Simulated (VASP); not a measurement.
# PrGaSe2 (P6_3/mmc) in VASP: relaxation of cell and atoms with PBE

Aim: the relaxation of cell and atoms of PrGaSe2 with PBE.

Everything below comes from runs of VASP 6.6.1. Logs are shortened: lines on timing, memory, paths and dates and some standing lists are left out, and cuts for length are marked.

**1. The cell of the first run**

Symmetry: P6_3/mmc, No. 194, hexagonal system. The conventional cell has a = 4.183 Å, b = 4.183 Å, c = 15.069 Å, α = 90.00°, β = 90.00°, γ = 120.00°. Within 4.0 Å of Pr (site symmetry -6m2) lie 6 Se at 3.02 Å. Within 4.2 Å of Ga (site symmetry -3m) lie 6 Se at 3.11 Å and 6 Ga at 4.18 Å. Within 4.0 Å of Se (site symmetry 3m) lie 3 Pr at 3.02 Å and 3 Ga at 3.11 Å and 1 Se at 3.62 Å.

The cell was generated, and may not be a known phase.

**2. Relaxation of cell and atoms, PBE**

INCAR

```
SYSTEM = PrGaSe2
PREC = Accurate ; ENCUT = 500
EDIFF = 1E-7 ; ISMEAR = 0
SIGMA = 0.01 ; LREAL = .False.
LASPH = .True. ; NELM = 200
ALGO = Normal ; ISIF = 3
LWAVE = .False. ; LCHARG = .False.
GGA = PE ; IBRION = 2
NSW = 100 ; EDIFFG = -0.01
GGA_COMPAT = .False. ; NELMIN = 4
LMAXMIX = 6 ; KPAR = 4
```

KPOINTS

```
regular mesh
0
Gamma
  12 12 4
  0 0 0
```

POSCAR

```
PrGaSe2
1.0
    4.1825876944      0.0000000025      0.0000000000
   -2.0912938494      3.6222271957      0.0000000000
    0.0000000000      0.0000000000     15.0693443597
Pr Ga Se
2 2 4
Direct
    0.6666666667      0.3333333333      0.7500000000
    0.3333333333      0.6666666667      0.2500000000
    0.0000000000      0.0000000000      0.5000000000
    0.0000000000      0.0000000000      0.0000000000
    0.6666666667      0.3333333333      0.1298536985
    0.3333333333      0.6666666667      0.8701463015
    0.3333333333      0.6666666667      0.6298536985
    0.6666666667      0.3333333333      0.3701463015
```

Potentials or basis: VASP PAW PBE potentials, release 64 (Pr_3, Ga_d, Se), 4f in core.

The run is started by

```sh
cat potpaw_PBE.64/Pr_3/POTCAR potpaw_PBE.64/Ga_d/POTCAR potpaw_PBE.64/Se/POTCAR > POTCAR
mpirun -np 4 vasp_std > vasp.out
```

OUTCAR:

```text
SYSTEM = PrGaSe2
   PREC = Accurate
   ENCUT = 500
   EDIFF = 1E-7
   ISMEAR = 0
   LREAL = .False.
   LASPH = .True.
   NELM = 200
   ISIF = 3
   GGA = PE
   IBRION = 2
   NSW = 100
   EDIFFG = -0.01
   NELMIN = 4

 ion  position               nearest neighbor table
   1  0.667  0.333  0.750-   6 3.02   7 3.02   6 3.02   7 3.02   6 3.02   7 3.02
   2  0.333  0.667  0.250-   5 3.02   8 3.02   5 3.02   8 3.02   5 3.02   8 3.02
   3  0.000  0.000  0.500-
   4  0.000  0.000  0.000-
   5  0.667  0.333  0.130-   2 3.02   2 3.02   2 3.02
   6  0.333  0.667  0.870-   1 3.02   1 3.02   1 3.02
   7  0.333  0.667  0.630-   1 3.02   1 3.02   1 3.02
   8  0.667  0.333  0.370-   2 3.02   2 3.02   2 3.02

  LATTYP: Found a hexagonal cell.
 ALAT       =     4.1825876944
 C/A-ratio  =     3.6028758895

  Lattice vectors:

 A1 = (   4.1825876944,   0.0000000025,   0.0000000000)
 A2 = (  -2.0912938494,   3.6222271957,   0.0000000000)
 A3 = (   0.0000000000,   0.0000000000,  15.0693443597)

Analysis of symmetry for initial positions (statically):
=====================================================================
 Subroutine PRICEL returns:
 Original cell was already a primitive cell.

 Routine SETGRP: Setting up the symmetry group for a
 hexagonal supercell.

 Subroutine GETGRP returns: Found 24 space group operations
 (whereof 12 operations were pure point group operations)
 out of a pool of 24 trial point group operations.

The static configuration has the point symmetry D_3d.
 The point group associated with its full space group is D_6h.

Analysis of symmetry for dynamics (positions and initial velocities):
=====================================================================
 Subroutine PRICEL returns:
 Original cell was already a primitive cell.

 Routine SETGRP: Setting up the symmetry group for a
 hexagonal supercell.

 Subroutine GETGRP returns: Found 24 space group operations
 (whereof 12 operations were pure point group operations)
 out of a pool of 24 trial point group operations.

The dynamic configuration has the point symmetry D_3d.
 The point group associated with its full space group is D_6h.

 Subroutine INISYM returns: Found 24 space group operations
 (whereof 12 operations are pure point group operations),
 and found     1 'primitive' translations

----------------------------------------------------------------------------------------

                                     Primitive cell

  volume of cell :     228.3048

  direct lattice vectors                    reciprocal lattice vectors
     4.182587694  0.000000003  0.000000000     0.239086439  0.138036620  0.000000000
    -2.091293849  3.622227196  0.000000000    -0.000000000  0.276073240  0.000000000
     0.000000000  0.000000000 15.069344360     0.000000000  0.000000000  0.066359888

  length of vectors
     4.182587694  4.182587694 15.069344360     0.276073240  0.276073240  0.066359888

  position of ions in fractional coordinates (direct lattice)
     0.666666667  0.333333333  0.750000000
     0.333333333  0.666666667  0.250000000
     0.000000000  0.000000000  0.500000000
     0.000000000  0.000000000  0.000000000
     0.666666667  0.333333333  0.129853698
     0.333333333  0.666666667  0.870146302
     0.333333333  0.666666667  0.629853698
     0.666666667  0.333333333  0.370146302

  ion indices of the primitive-cell ions
   primitive index   ion index
                 1           1
                 2           2
                 3           3
                 4           4
                 5           5
                 6           6
[... 83 lines left out ...]
   TEBEG  =    0.0;   TEEND  =   0.0 temperature during run
   PSTRESS=    0.0 pullay stress
   NELECT =      72.0000    total number of electrons
   NUPDOWN=      -1.0000    fix difference up-down
   EMIN   =  10.00;   EMAX   =-10.00  energy-range for DOS
   EFERMI =   0.00;   METHOD = LEGACY
   ISMEAR =     0;   SIGMA  =   0.01  broadening in eV -4-tet -1-fermi 0-gaus
   EFERMI_NEDOS =   21; number of points for ismear=-14 and -15
   IALGO  =     38    algorithm
   IMIX   =      4    mixing-type and parameters
     AMIX     =   0.40;   BMIX     =  1.00
     AMIX_MAG =   1.60;   BMIX_MAG =  1.00
  volume/ion in A,a.u.               =      28.54       192.58
  Fermi-wavevector in a.u.,A,eV,Ry     =   1.114330  2.105779 16.894792  1.241732
  Thomas-Fermi vector in A             =   2.250924
   LORBIT       =      0    0 simple, 1 ext, 2 COOP (PROOUT), +10 PAW based schemes
   GGA     = PE    functional components
   LHFCALC =     F    Hartree Fock is set to
   AEXX    =    0.0000 exact exchange contribution
   IVDW    =     0    specifies the selected vdW correction
   LEPSILON=     F    determine dielectric tensor
   LRPA    =     F    only Hartree local field effects (RPA)
 conjugate gradient relaxation of ions
 non-spin polarized calculation
 Gauss-broadening in eV      SIGMA  =   0.01
  energy-cutoff  :      500.00
  volume of cell :      228.30
 maximum number of plane-waves:      5839
 NGX is ok and might be reduce to    32
   NGX = 15   NGY = 15   NGZ = 55

--------------------------------------- Ionic step        1  -------------------------------------------

 number of electron      72.0000023 magnetization

 Free energy of the ion-electron system (eV)
  ---------------------------------------------------
  ext. energy  EPLUGINS =         0.00000000
  ---------------------------------------------------
  free energy    TOTEN  =       -38.58413590 eV

  energy without entropy =      -38.58413590  energy(sigma->0) =      -38.58413590

------------------------ aborting loop because EDIFF is reached ----------------------------------------

  FORCE on cell =-STRESS in cart. coord.  units (eV):
  Direction    XX          YY          ZZ          XY          YZ          ZX
  --------------------------------------------------------------------------------------
  -------------------------------------------------------------------------------------
  Total        0.1474880      0.1474880      0.1747376     -0.0000000      0.0000000      0.0000000
  in kB        1.0350284      1.0350284      1.2262577     -0.0000000      0.0000000      0.0000000
  external PRESSURE =       1.0987715 kB  Pullay stress =       0.0000000 kB

 VOLUME and BASIS-vectors are now :
 -----------------------------------------------------------------------------
  energy-cutoff  :      500.00
  volume of cell :      228.30
      direct lattice vectors                 reciprocal lattice vectors
     4.182587694  0.000000003  0.000000000     0.239086439  0.138036620  0.000000000
    -2.091293849  3.622227196  0.000000000    -0.000000000  0.276073240  0.000000000
     0.000000000  0.000000000 15.069344360     0.000000000  0.000000000  0.066359888

 POSITION                                       TOTAL-FORCE (eV/Angst)
 -----------------------------------------------------------------------------------
      2.09129      1.20741     11.30201         0.000000     -0.000000     -0.000000
     -0.00000      2.41482      3.76734        -0.000000      0.000000     -0.000000
      0.00000      0.00000      7.53467        -0.000000      0.000000     -0.000000
      0.00000      0.00000      0.00000        -0.000000      0.000000     -0.000000
      2.09129      1.20741      1.95681        -0.000000      0.000000     -0.010829
     -0.00000      2.41482     13.11253         0.000000     -0.000000      0.010829
     -0.00000      2.41482      9.49148         0.000000     -0.000000     -0.010829
      2.09129      1.20741      5.57786        -0.000000      0.000000      0.010829
 -----------------------------------------------------------------------------------
    total drift:                                0.000000     -0.000000      0.000000

  FREE ENERGIE OF THE ION-ELECTRON SYSTEM (eV)
  ---------------------------------------------------
  free  energy   TOTEN  =       -38.5841358991 eV

  energy  without entropy=      -38.5841358991  energy(sigma->0) =      -38.58413590

--------------------------------------- Ionic step        2  -------------------------------------------

 number of electron      72.0000023 magnetization

 Free energy of the ion-electron system (eV)
  ---------------------------------------------------
  ext. energy  EPLUGINS =         0.00000000
  ---------------------------------------------------
  free energy    TOTEN  =       -38.58426646 eV

  energy without entropy =      -38.58426646  energy(sigma->0) =      -38.58426646

 E-fermi :   3.7520     XC(G=0):  -9.2032

 val. band max:        3.6515864996   @ k =   0.0000   0.0000   0.0000
 cond. band min:       3.8130992511   @ k =   0.1667   0.1667   0.0000
 fundamental gap:      0.1615127514
 Fermi energy:         3.7519842206

 k-point     1 :       0.0000    0.0000    0.0000
  band No.  band energies     occupation
      1     -33.5571      2.00000
      2     -33.5571      2.00000
      3     -15.6113      2.00000
      4     -15.6099      2.00000
      5     -15.4047      2.00000
      6     -15.4047      2.00000
[... 1093 lines left out ...]
     42       6.0029      0.00000
     43       6.0809      0.00000

 [... further k-points ...]
[... 5 lines left out ...]
  --------------------------------------------------------------------------------------
  -------------------------------------------------------------------------------------
  Total       -0.0448674     -0.0448674     -0.0777570      0.0000000      0.0000000      0.0000000
  in kB       -0.3139762     -0.3139762     -0.5441334      0.0000000      0.0000000      0.0000000
  external PRESSURE =      -0.3906953 kB  Pullay stress =       0.0000000 kB

 VOLUME and BASIS-vectors are now :
 -----------------------------------------------------------------------------
  energy-cutoff  :      500.00
  volume of cell :      228.95
      direct lattice vectors                 reciprocal lattice vectors
     4.186307695  0.000000003  0.000000000     0.238873985  0.137913959 -0.000000000
    -2.093153850  3.625448811  0.000000000    -0.000000000  0.275827919 -0.000000000
     0.000000000  0.000000000 15.085223311    -0.000000000 -0.000000000  0.066290036

 POSITION                                       TOTAL-FORCE (eV/Angst)
 -----------------------------------------------------------------------------------
      2.09315      1.20848     11.31392         0.000000      0.000000     -0.000000
     -0.00000      2.41697      3.77131        -0.000000     -0.000000     -0.000000
      4.18631      0.00000      7.54261        -0.000000     -0.000000     -0.000000
      4.18631      0.00000     15.08522        -0.000000     -0.000000     -0.000000
      2.09315      1.20848      1.95835         0.000000      0.000000      0.009780
     -0.00000      2.41697     13.12687        -0.000000     -0.000000     -0.009780
     -0.00000      2.41697      9.50096        -0.000000      0.000000      0.009780
      2.09315      1.20848      5.58426        -0.000000     -0.000000     -0.009780
 -----------------------------------------------------------------------------------
    total drift:                                0.000000     -0.000000      0.000000

  FREE ENERGIE OF THE ION-ELECTRON SYSTEM (eV)
  ---------------------------------------------------
  free  energy   TOTEN  =       -38.5842664605 eV

  energy  without entropy=      -38.5842664605  energy(sigma->0) =      -38.58426646

 reached required accuracy - stopping structural energy minimisation
```

It took 3.8 min on 4 MPI ranks of Intel Xeon 6975P-C (Granite Rapids), shared host; peak memory 0.69 GiB.

What came out:

- Free energy: -38.5843 eV
- Relaxed volume: 28.62 Å³/atom
- Relaxed cell: a = 4.186 Å, b = 4.186 Å, c = 15.085 Å, α = 90.00°, β = 90.00°, γ = 120.00°
- Space group after relaxing (to 0.1 Å): P6_3/mmc (No. 194)
- Energy gained by relaxing: 0.0 meV/atom
- Ionic steps: 2
- Pressure after relaxing: 0.0 GPa
- Largest force after relaxing: 0.010 eV/Å
- Band gap on the k mesh: 0.16 eV (least direct gap 1.07 eV)

Forces on the atoms (eV/Å):
```
Pr   0.000  0.000  0.000
Pr   0.000  0.000  0.000
Ga   0.000  0.000  0.000
Ga   0.000  0.000  0.000
Se   0.000  0.000  0.010
Se   0.000  0.000 -0.010
Se   0.000  0.000  0.010
Se   0.000  0.000 -0.010
```

Step by step:
```
step  energy change (eV)  largest force (eV/Å)  pressure (GPa)  volume (Å³)
   1              0.0000                0.0108            0.11       228.30
   2             -0.0001                0.0098           -0.04       228.95
```

Final structure:
```
Pr Ga Se
1.0
     4.18631    0.00000    0.00000
    -2.09315    3.62545    0.00000
     0.00000    0.00000   15.08522
Pr Ga Se
2 2 4
Direct
  0.66667 0.33333 0.75000
  0.33333 0.66667 0.25000
  0.00000 0.00000 0.50000
  0.00000 0.00000 0.00000
  0.66667 0.33333 0.12982
  0.33333 0.66667 0.87018
  0.33333 0.66667 0.62982
  0.66667 0.33333 0.37018
```

Caveat: semilocal functionals underestimate gaps, and a narrow one can read as zero; spin-orbit coupling is left out, which moves the levels of the heavy elements; the 4f electrons are frozen in the core, so they carry no moment and show no levels.
